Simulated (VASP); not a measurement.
Here is a VASP 6.6.1 calculation.

The input INCAR:

```
ALGO = Normal
EDIFF = 1E-6
ENCUT = 500
GGA = PE
GGA_COMPAT = False
ISIF = 2
ISMEAR = 0
LASPH = True
LCHARG = False
LREAL = False
LWAVE = False
NBANDS = 35
NELM = 120
PREC = Accurate
SIGMA = 0.2
```

KPOINTS

```
k-points
0
Gamma
  3 3 3
```

Contents of POSCAR:

```
HfCl6
1.0
   -4.2799081496      4.2799081496      4.2496952695
    4.2799081496     -4.2799081496      4.2496952695
    4.2799081496      4.2799081496     -4.2496952695
Hf Cl
1 6
Direct
    0.0000000000      0.0000000000      0.0000000000
    0.7129735916      0.7129735916      0.0000000000
    0.2870264084      0.2870264084      0.0000000000
    0.7150652745      0.0000000000      0.7150652745
    0.2849347255      0.0000000000      0.2849347255
    0.0000000000      0.7150652745      0.7150652745
    0.0000000000      0.2849347255      0.2849347255
```

Potentials or basis: VASP PAW PBE potentials, release 64 (Hf_pv, Cl).

Command:

```console
$ cat potpaw_PBE.64/Hf_pv/POTCAR potpaw_PBE.64/Cl/POTCAR > POTCAR
$ mpirun -np 1 vasp_std > vasp.out
```

Q: What does it give for the pressure?

A: -0.1 GPa.

Q: Predict the largest force.

A: 0.051 eV/Å.

Q: Predict the band gap on the k mesh.

A: Zero (bands 26 and 27 overlap by 0.09 eV).

Forces in eV/Å, atoms in the order of the input:
```
Hf   0.000  0.000  0.000
Cl   0.000  0.000  0.051
Cl   0.000  0.000 -0.051
Cl   0.000  0.039  0.000
Cl   0.000 -0.039  0.000
Cl   0.039  0.000  0.000
Cl  -0.039  0.000  0.000
```

Caveat: spin-orbit coupling is left out, which moves the levels of the heavy elements.

Timing: the PBE single point behind this (7 atoms in its input) took 2 min of wall time on one MPI rank of Intel Xeon (Emerald Rapids). The host was shared with other jobs, which can slow a run.
